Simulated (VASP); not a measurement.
Wanted: the native input for a VASP 6.6.1 run.

```yaml
Task: single point
Functional: r2SCAN
Potentials_or_basis: VASP PAW PBE potentials, release 64 (Mo_sv, S)
Cutoff: 550 eV
k_mesh: 3 × 3 × 1
Occupations: fermi-dirac, width 0.01 eV
Spin: no spin polarisation
Dipole_correction: no
Further_INCAR_settings: ALGO = Normal; EDIFF = 1e-06; NBANDS = 20
```

MoS2, a slab with vacuum:

```xyz
3
Lattice="3.1841 0.0000 0.0000 -1.5921 2.7575 0.0000 0.0000 0.0000 17.3346" Properties=species:S:1:pos:R:3 pbc="T T T"
Mo   -0.0068   -0.0058   -0.0009
S     0.0091    1.8399    1.5463
S     0.0111    1.8543   15.7910
```

These files were run (other wordings do the same):

POSCAR

```
MoS2
1.0
    3.1841260800      0.0000000000      0.0000000000
   -1.5920630400      2.7575340800      0.0000000000
    0.0000000000      0.0000000000     17.3345999500
Mo S
1 2
Direct
   -0.0031753692     -0.0021108241     -0.0000532200
    0.3364710165      0.6672109938      0.0892037564
    0.3396989780      0.6724396682      0.9109555435
```

INCAR.step1

```
SYSTEM = MoS2
PREC = Accurate ; ENCUT = 550
ISMEAR = -1 ; SIGMA = 0.01
LREAL = .False. ; LASPH = .True.
NELM = 120 ; NBANDS = 20
GGA = PE ; ALGO = Normal
EDIFF = 1E-5 ; LWAVE = .True.
LCHARG = .False. ; GGA_COMPAT = .False.
```

INCAR.step2

```
SYSTEM = MoS2
PREC = Accurate ; ENCUT = 550
EDIFF = 1E-6 ; ISMEAR = -1
SIGMA = 0.01 ; LREAL = .False.
LASPH = .True. ; NELM = 120
ALGO = Normal ; ISIF = 2
LWAVE = .False. ; LCHARG = .True.
METAGGA = R2SCAN ; LMIXTAU = .True.
LELF = .True. ; LVHAR = .True.
NBANDS = 20 ; ISTART = 1
GGA_COMPAT = .False.
```

KPOINTS

```
Automatic mesh
0
Gamma
  3 3 1
  0 0 0
```

Potentials or basis: VASP PAW PBE potentials, release 64 (Mo_sv, S).

Command:

```bash
$ cat potpaw_PBE.64/Mo_sv/POTCAR potpaw_PBE.64/S/POTCAR > POTCAR
$ cp INCAR.step1 INCAR
$ mpirun -np 1 vasp_std > vasp.out
$ cp INCAR.step2 INCAR
$ mpirun -np 1 vasp_std > vasp.out
```

It gave:

```
Largest force          : 0.515 eV/Å
Band gap on the k mesh : 1.68 eV (least direct gap 1.74 eV)
```

Caveat: the k points lie up to 0.76 Å⁻¹ apart; there is no dipole correction, which matters where the two faces differ; the PAW data sets were made with another functional, which shifts forces and pressure a little.

It took 2.9 min on 1 thread of Intel(R) Xeon(R) Processor (Emerald Rapids), on a shared host, peak memory 0.28 GiB.
